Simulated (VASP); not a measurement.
Wanted: the native input for a VASP 6.6.1 run.

```
Task                   : single point
Functional             : PBE
Potentials or basis    : VASP PAW PBE potentials, release 64 (Tm_3, B, F), 4f in core
Cutoff                 : 600 eV
k mesh                 : 4 × 4 × 2
Occupations            : gaussian, width 0.1 eV
Spin                   : no spin polarisation
Dipole correction      : no
Further INCAR settings : ALGO = Normal; EDIFF = 1e-06; NBANDS = 48
```

The structure of Tm3BF lies in POSCAR:

```
Tm3BF
1.0
    4.9814937294      0.0000000000      0.0000000000
    0.0887830556      4.9851407118      0.0000000000
    0.0104239711      0.0124923569      9.9777853706
Tm B F
6 2 2
Direct
    0.5175933977      0.9920588979      0.2680749969
    0.4904615816      0.0066623488      0.7759952419
    0.9903575870      0.5221162455      0.2725205149
    0.0100833306      0.4790021192      0.7725276620
    0.4775271481      0.4771181810      0.0132562901
    0.5293610494      0.5281080472      0.5140321153
    0.4871659738      0.4888954820      0.2610750037
    0.5159086696      0.5104427731      0.7632799409
    0.8289121303      0.8158320403      0.4270073045
    0.1526291320      0.1797638649      0.9322309300
```

These files were run (other wordings do the same):

INCAR

```
SYSTEM = Tm3BF
PREC = Accurate
ENCUT = 600
EDIFF = 1E-6
ISMEAR = 0
SIGMA = 0.1
LREAL = .FALSE.
LASPH = .TRUE.
NELM = 200
ALGO = Normal
ISIF = 2
LWAVE = .FALSE.
LCHARG = .FALSE.
GGA = PE
NBANDS = 48
GGA_COMPAT = .FALSE.
LMAXMIX = 6
```

KPOINTS

```
regular mesh
0
G
  4 4 2
  0 0 0
```

Potentials or basis: VASP PAW PBE potentials, release 64 (Tm_3, B, F), 4f in core.

Run with:

```bash
$ cat potpaw_PBE.64/Tm_3/POTCAR potpaw_PBE.64/B/POTCAR potpaw_PBE.64/F/POTCAR > POTCAR
$ mpirun -np 1 vasp_std > vasp.out
```

Results of the run:

```json
{
  "Pressure": "1.7 GPa",
  "Largest force": "0.693 eV/Å",
  "Band gap on the k mesh": "zero (bands 37 and 38 overlap by 0.79 eV)"
}
```

Caveat: spin-orbit coupling is left out, which moves the levels of the heavy elements; the 4f electrons are frozen in the core, so they carry no moment and show no levels; the run has no spin polarisation.

Run time: 8.3 min on 1 thread of AMD EPYC 7R43 64-Core Processor (Zen 3), on a shared host, peak memory 0.46 GiB.
